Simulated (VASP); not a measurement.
# Ti in VASP: notebook

The runs below take Ti through relaxation of the atoms, single point, with PBE.

Program: VASP 6.6.1. These are calculated values, not measurements. Logs are shortened: lines on timing, memory, paths and dates and some standing lists are left out, and cuts for length are marked.

## (1) The cell of the first run

The cell holds a slab with vacuum, 4 atoms: a = 2.940 Å, b = 2.940 Å, c = 22.972 Å, α = 90.00°, β = 90.00°, γ = 120.00°.

## (2) Relaxation of the atoms, PBE

Input file INCAR:

```
PREC = Accurate
ENCUT = 520
EDIFF = 1E-6
ISMEAR = -1
SIGMA = 0.05
LREAL = F
LASPH = T
NELM = 100
ALGO = Normal
ISIF = 2
LWAVE = F
LCHARG = F
LDIPOL = T
IDIPOL = 3
DIPOL = 0.5 0.5 0.500
GGA = PE
IBRION = 2
NSW = 32
EDIFFG = -0.01
```

Input file KPOINTS:

```
regular mesh
0
Gamma
  13 13 1
```

Input file POSCAR:

```
Ti
1.0
    2.9399472394      0.0000000000      0.0000000000
   -1.4699736197      2.5460689951      0.0000000000
    0.0000000000      0.0000000000     22.9718000000
Ti
4
Direct
    0.8333333333      0.1666666667      0.3532811936
    0.1666666667      0.8333333333      0.4467385393
    0.8333333333      0.1666666667      0.5532614607
    0.1666666667      0.8333333333      0.6467188065
```

Potentials or basis: VASP PAW PBE potentials, release 64 (Ti_sv).

Launch:

```sh
> cat potpaw_PBE.64/Ti_sv/POTCAR > POTCAR
> mpirun -np 1 vasp_std > vasp.out
```

OUTCAR:

```text
PREC = Accurate
   ENCUT = 520
   EDIFF = 1E-6
   ISMEAR = -1
   LREAL = F
   LASPH = T
   NELM = 100
   ISIF = 2
   GGA = PE
   IBRION = 2
   NSW = 32
   EDIFFG = -0.01

 ion  position               nearest neighbor table
   1  0.833  0.167  0.353-   2 2.74   2 2.74   2 2.74
   2  0.167  0.833  0.447-   1 2.74   1 2.74   1 2.74
   3  0.833  0.167  0.553-   4 2.74   4 2.74   4 2.74
   4  0.167  0.833  0.647-   3 2.74   3 2.74   3 2.74

  LATTYP: Found a hexagonal cell.
 ALAT       =     2.9399472394
 C/A-ratio  =     7.8136776375

  Lattice vectors:

 A1 = (   2.9399472394,   0.0000000000,   0.0000000000)
 A2 = (  -1.4699736197,   2.5460689951,   0.0000000000)
 A3 = (   0.0000000000,   0.0000000000,  22.9718000000)

Analysis of symmetry for initial positions (statically):
=====================================================================
 Subroutine PRICEL returns:
 Original cell was already a primitive cell.

 Routine SETGRP: Setting up the symmetry group for a
 hexagonal supercell.

 Subroutine GETGRP returns: Found 12 space group operations
 (whereof  4 operations were pure point group operations)
 out of a pool of 24 trial point group operations.

The static configuration has the point symmetry C_2h.
 The point group associated with its full space group is D_3d.

Analysis of symmetry for dynamics (positions and initial velocities):
=====================================================================
 Subroutine PRICEL returns:
 Original cell was already a primitive cell.

 Routine SETGRP: Setting up the symmetry group for a
 hexagonal supercell.

 Subroutine GETGRP returns: Found 12 space group operations
 (whereof  4 operations were pure point group operations)
 out of a pool of 24 trial point group operations.

The dynamic configuration has the point symmetry C_2h.
 The point group associated with its full space group is D_3d.

 Subroutine INISYM returns: Found 12 space group operations
 (whereof  4 operations are pure point group operations),
 and found     1 'primitive' translations

----------------------------------------------------------------------------------------

                                     Primitive cell

  volume of cell :     171.9510

  direct lattice vectors                    reciprocal lattice vectors
     2.939947239  0.000000000  0.000000000     0.340142159  0.196381167  0.000000000
    -1.469973620  2.546068995  0.000000000     0.000000000  0.392762334  0.000000000
     0.000000000  0.000000000 22.971800000     0.000000000  0.000000000  0.043531634

  length of vectors
     2.939947239  2.939947239 22.971800000     0.392762334  0.392762334  0.043531634

  position of ions in fractional coordinates (direct lattice)
     0.833333333  0.166666667  0.353281194
     0.166666667  0.833333333  0.446738539
     0.833333333  0.166666667  0.553261461
     0.166666667  0.833333333  0.646718806

  ion indices of the primitive-cell ions
   primitive index   ion index
                 1           1
                 2           2
                 3           3
                 4           4

----------------------------------------------------------------------------------------

 KPOINTS: regular mesh

Automatic generation of k-mesh.
 Grid dimensions read from file:
 generate k-points for:   13   13    1

 Generating k-lattice:

  Cartesian coordinates                     Fractional coordinates (reciprocal lattice)
     0.026164781  0.015106244  0.000000000     0.076923077  0.000000000  0.000000000
[... 64 lines left out ...]
   TEBEG  =    0.0;   TEEND  =   0.0 temperature during run
   PSTRESS=    0.0 pullay stress
   NELECT =      48.0000    total number of electrons
   NUPDOWN=      -1.0000    fix difference up-down
   EMIN   =  10.00;   EMAX   =-10.00  energy-range for DOS
   EFERMI =   0.00;   METHOD = LEGACY
   ISMEAR =    -1;   SIGMA  =   0.05  broadening in eV -4-tet -1-fermi 0-gaus
   EFERMI_NEDOS =   21; number of points for ismear=-14 and -15
   IALGO  =     38    algorithm
   IMIX   =      4    mixing-type and parameters
     AMIX     =   0.40;   BMIX     =  1.00
     AMIX_MAG =   1.60;   BMIX_MAG =  1.00
  volume/ion in A,a.u.               =      42.99       290.10
  Fermi-wavevector in a.u.,A,eV,Ry     =   1.069926  2.021867 15.575150  1.144741
  Thomas-Fermi vector in A             =   2.205620
   LORBIT       =      0    0 simple, 1 ext, 2 COOP (PROOUT), +10 PAW based schemes
   GGA     = PE    functional components
   LHFCALC =     F    Hartree Fock is set to
   AEXX    =    0.0000 exact exchange contribution
   IVDW    =     0    specifies the selected vdW correction
   LEPSILON=     F    determine dielectric tensor
   LRPA    =     F    only Hartree local field effects (RPA)
 conjugate gradient relaxation of ions
 non-spin polarized calculation
  energy-cutoff  :      520.00
  volume of cell :      171.95
 maximum number of plane-waves:      4705
 NGX is ok and might be reduce to    24

--------------------------------------- Ionic step        1  -------------------------------------------

 number of electron      47.9999998 magnetization

 Free energy of the ion-electron system (eV)
  ---------------------------------------------------
  ext. energy  EPLUGINS =         0.00000000
  ---------------------------------------------------
  free energy    TOTEN  =       -29.54751935 eV

  energy without entropy =      -29.48785949  energy(sigma->0) =      -29.51768942

------------------------ aborting loop because EDIFF is reached ----------------------------------------

 vacuum level on the upper side and lower side of the slab       (xc-potential included)        -0.198        -0.198

  FORCE on cell =-STRESS in cart. coord.  units (eV):
  Direction    XX          YY          ZZ          XY          YZ          ZX
  --------------------------------------------------------------------------------------
  -------------------------------------------------------------------------------------
  Total       -0.4332440     -0.4332440     -0.1049286      0.0000000      0.0000000     -0.0000000
  in kB       -4.0368113     -4.0368113     -0.9776871      0.0000000      0.0000000     -0.0000000
  external PRESSURE =      -3.0171033 kB  Pullay stress =       0.0000000 kB

 VOLUME and BASIS-vectors are now :
 -----------------------------------------------------------------------------
  energy-cutoff  :      520.00
  volume of cell :      171.95
      direct lattice vectors                 reciprocal lattice vectors
     2.939947239  0.000000000  0.000000000     0.340142159  0.196381167  0.000000000
    -1.469973620  2.546068995  0.000000000     0.000000000  0.392762334  0.000000000
     0.000000000  0.000000000 22.971800000     0.000000000  0.000000000  0.043531634

 POSITION                                       TOTAL-FORCE (eV/Angst)
 -----------------------------------------------------------------------------------
      2.20496      0.42434      8.11550        -0.000000     -0.000000      0.012818
     -0.73499      2.12172     10.26239         0.000000      0.000000     -0.002160
      2.20496      0.42434     12.70941        -0.000000     -0.000000      0.002160
     -0.73499      2.12172     14.85630         0.000000      0.000000     -0.012818
 -----------------------------------------------------------------------------------
    total drift:                                0.000001     -0.000001      0.000002

  FREE ENERGIE OF THE ION-ELECTRON SYSTEM (eV)
  ---------------------------------------------------
  free  energy   TOTEN  =       -29.5475193514 eV

  energy  without entropy=      -29.4878594913  energy(sigma->0) =      -29.51768942

--------------------------------------- Ionic step        2  -------------------------------------------

 number of electron      47.9999998 magnetization

 dipolmoment           0.000000      0.000000      0.000000 electrons x Angstroem

 Free energy of the ion-electron system (eV)
  ---------------------------------------------------
  ext. energy  EPLUGINS =         0.00000000
  ---------------------------------------------------
  free energy    TOTEN  =       -29.54753375 eV

  energy without entropy =      -29.48795623  energy(sigma->0) =      -29.51774499

 E-fermi :   0.8665     XC(G=0):  -5.4855

 val. band max:        0.8629422634   @ k =   0.3846   0.2308   0.0000
 cond. band min:       0.8702448553   @ k =   0.3846   0.1538   0.0000
 fundamental gap:      0.0073025919
 Fermi energy:         0.8664863952

 k-point     1 :       0.0000    0.0000    0.0000
  band No.  band energies     occupation
      1     -56.0446      2.00000
      2     -56.0403      2.00000
      3     -55.8582      2.00000
      4     -55.8169      2.00000
      5     -32.5785      2.00000
      6     -32.4963      2.00000
[... 640 lines left out ...]
     27       1.0153      0.09693
     28       1.1802      0.00376

------------------------ aborting loop because EDIFF is reached ----------------------------------------

 vacuum level on the upper side and lower side of the slab       (xc-potential included)         0.001         0.001

  FORCE on cell =-STRESS in cart. coord.  units (eV):
  Direction    XX          YY          ZZ          XY          YZ          ZX
  --------------------------------------------------------------------------------------
  -------------------------------------------------------------------------------------
  Total       -0.4265865     -0.4265865     -0.0916388      0.0000000     -0.0000000     -0.0000000
  in kB       -3.9747786     -3.9747786     -0.8538575      0.0000000     -0.0000000     -0.0000000
  external PRESSURE =      -2.9344716 kB  Pullay stress =       0.0000000 kB

 VOLUME and BASIS-vectors are now :
 -----------------------------------------------------------------------------
  energy-cutoff  :      520.00
  volume of cell :      171.95
      direct lattice vectors                 reciprocal lattice vectors
     2.939947239  0.000000000  0.000000000     0.340142159  0.196381167  0.000000000
    -1.469973620  2.546068995  0.000000000     0.000000000  0.392762334  0.000000000
     0.000000000  0.000000000 22.971800000     0.000000000  0.000000000  0.043531634

 POSITION                                       TOTAL-FORCE (eV/Angst)
 -----------------------------------------------------------------------------------
      2.20496      0.42434      8.11612        -0.000000      0.000000      0.009578
     -0.73499      2.12172     10.26228         0.000000     -0.000000      0.001613
      2.20496      0.42434     12.70952        -0.000000      0.000000     -0.001613
     -0.73499      2.12172     14.85568         0.000000     -0.000000     -0.009578
 -----------------------------------------------------------------------------------
    total drift:                                0.000001     -0.000001      0.000002

  FREE ENERGIE OF THE ION-ELECTRON SYSTEM (eV)
  ---------------------------------------------------
  free  energy   TOTEN  =       -29.5475337529 eV

  energy  without entropy=      -29.4879562270  energy(sigma->0) =      -29.51774499

 reached required accuracy - stopping structural energy minimisation

 vacuum level on the upper side and lower side of the slab         5.286         5.286
```

Run time: 3.3 min. Hardware: 1 thread of Intel Xeon Platinum 8259CL at 2.50GHz (Skylake/Cascade Lake), shared host; peak memory 0.35 GiB.

What came out:

```yaml
Free_energy: -29.5475 eV
Energy_gained_by_relaxing: 0.0 meV/atom
Ionic_steps: 2
Largest_force_after_relaxing: 0.010 eV/Å
Band_gap_on_the_k_mesh: zero (bands 24 and 25 overlap by 1.00 eV)
```

Forces in eV/Å, atoms in the order of the input:
```
Ti   0.000  0.000  0.010
Ti   0.000  0.000  0.002
Ti   0.000  0.000 -0.002
Ti   0.000  0.000 -0.010
```

Final structure:
```
Ti
1.0
     2.93995    0.00000    0.00000
    -1.46997    2.54607    0.00000
     0.00000    0.00000   22.97180
Ti
4
Direct
  0.83333 0.16667 0.35331
  0.16667 0.83333 0.44673
  0.83333 0.16667 0.55327
  0.16667 0.83333 0.64669
```

Levels at points of the mesh, in eV from the Fermi level:
```
           k point  band 22  band 23  band 24  band 25  band 26  band 27
(0.00, 0.00, 0.00)    -0.03     0.45     0.60     0.60     0.66     0.66
```

## (3) Single point, PBE

This run uses another cell than the first one.

Input file INCAR:

```
SYSTEM = Ti
ALGO = Normal ; DIPOL = 0.5 0.5 0.500
EDIFF = 1E-6 ; ENCUT = 400
GGA = PE ; GGA_COMPAT = .False.
IDIPOL = 3 ; ISIF = 2
ISMEAR = -1 ; LASPH = .True.
LCHARG = .False. ; LDIPOL = .True.
LREAL = .False. ; LWAVE = .False.
NBANDS = 32 ; NELM = 120
NELMDL = -8 ; PREC = Accurate
SIGMA = 0.05
```

Input file KPOINTS:

```
k-points
0
Gamma
  13 13 1
  0 0 0
```

Input file POSCAR:

```
Ti
1.0
    2.9399472394      0.0000000000      0.0000000000
   -1.4699736197      2.5460689951      0.0000000000
    0.0000000000      0.0000000000     15.7408000000
Ti
4
Direct
    0.8333333333      0.1666666667      0.2858815894
    0.1666666667      0.8333333333      0.4222713188
    0.8333333333      0.1666666667      0.5777286810
    0.1666666667      0.8333333333      0.7141184106
```

Potentials or basis: VASP PAW PBE potentials, release 64 (Ti_sv).

Launch:

```sh
> cat potpaw_PBE.64/Ti_sv/POTCAR > POTCAR
> mpirun -np 1 vasp_std > vasp.out
```

It took 1.7 min on 1 thread of Intel Xeon 8481C, shared host; peak memory 0.21 GiB.

The run converged. Its results:

- Free energy: -29.5098 eV
- Largest force: 0.015 eV/Å
- Band gap on the k mesh: zero (bands 24 and 25 overlap by 1.00 eV)

Forces on the atoms (eV/Å):
```
Ti   0.000  0.000 -0.003
Ti   0.000  0.000  0.015
Ti   0.000  0.000 -0.015
Ti   0.000  0.000  0.003
```

Levels at points of the mesh, in eV from the Fermi level:
```
           k point  band 20  band 21  band 22  band 23  band 24  band 25  band 26  band 27  band 28  band 29
(0.00, 0.00, 0.00)    -2.84    -0.36     0.00     0.43     0.60     0.60     0.66     0.66     0.75     0.75
```
